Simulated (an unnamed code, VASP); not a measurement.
# Two plane-wave programs on ReP

```
CELL_PARAMETERS angstrom
0.00000 2.44585 2.44585
2.44585 0.00000 2.44585
2.44585 2.44585 0.00000
ATOMIC_POSITIONS crystal
Re 0.50000 0.50000 0.50000
P 0.00000 0.00000 0.00000
```

Alike in both runs: task single point; functional r2SCAN; dispersion D3(BJ); k mesh 12 × 12 × 12; occupations gaussian, width 0.05 eV; no spin polarisation.

|  | VASP | unnamed code |
| --- | --- | --- |
| version | VASP 6.6.1 | unnamed code |
| potentials or method | VASP PAW PBE potentials, release 64 (Re, P) | scalar-relativistic, plane waves, PAW |
| plane-wave cutoff (eV) | 520 | 500 |
| valence electrons in the cell | 12 | 20 |

|  | VASP | unnamed code | unnamed code less VASP |
| --- | --- | --- | --- |
| gap on the k mesh at the Fermi level (eV) | none | none | - |
| pressure (GPa) | -1.9 | -3.0 | -1.09 |

VASP's potentials were made for PBE, not for r2SCAN. A gap of «none» marks a metal or a gap that the smearing closes. VASP's potentials hold 12 valence electrons a cell and the unnamed code's 20, so a difference there can come from the potentials and not from the codes. The unnamed code's warnings: dispersion damping borrowed.

Neither program's run includes spin-orbit coupling.

Time and hardware:

- unnamed code: 3.2 s of wall time on 2 threads of an Arm Neoverse V1, started by `dft run input.yaml --threads 2 --pin off --max-ram 2662MiB --backend cpu --events-out ev --progress --plain --runs-dir out`.

Each time is that of a single run on a shared host, so it is rough. A time includes anything else that the run computed. The unnamed code was a development build.
